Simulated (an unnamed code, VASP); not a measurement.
**GaN: VASP beside the unnamed code**

```
CELL_PARAMETERS angstrom
2.69555 0.00000 0.00000
0.00000 2.69555 0.00000
0.00000 0.00000 2.69555
ATOMIC_POSITIONS crystal
Ga 0.00000 0.00000 0.00000
N 0.50000 0.50000 0.50000
```

Alike in both runs: task single point; functional HSE06; k mesh 4 × 4 × 4; occupations fermi-dirac, width 0.02 eV; no spin polarisation.

|  | VASP | unnamed code |
| --- | --- | --- |
| version | VASP 6.6.1 | unnamed code |
| potentials or method | VASP PAW PBE potentials, release 64 (Ga_d, N) | plane waves, PAW |
| plane-wave cutoff (eV) | 520 | 420 |
| valence electrons in the cell | 18 | 18 |

```tsv
	VASP	unnamed code	unnamed code less VASP
pressure (GPa)	0.1	-0.6	-0.76
```

The unnamed code's warnings: filled band counts differ across k points, stress exchange threshold loose, stress scf threshold loose.

The k mesh is coarse, so the values compare programs but aren't converged.

Cost of the runs:

|  | VASP | unnamed code |
| --- | --- | --- |
| wall time | not given | 18 s |
| run on | 1 core | 4 threads |
| processor | Intel Xeon 8259CL | not recorded |
| launch command | `mpirun -np 1 vasp_std > vasp.out` | `dft run input.yaml --threads 4 --pin off --max-ram 3686MiB --backend cpu --events-out ev --progress --plain --runs-dir out` |

Each run was timed once on a host shared with other jobs, which can slow it. A time includes anything else that the run computed. The unnamed code was a development build.
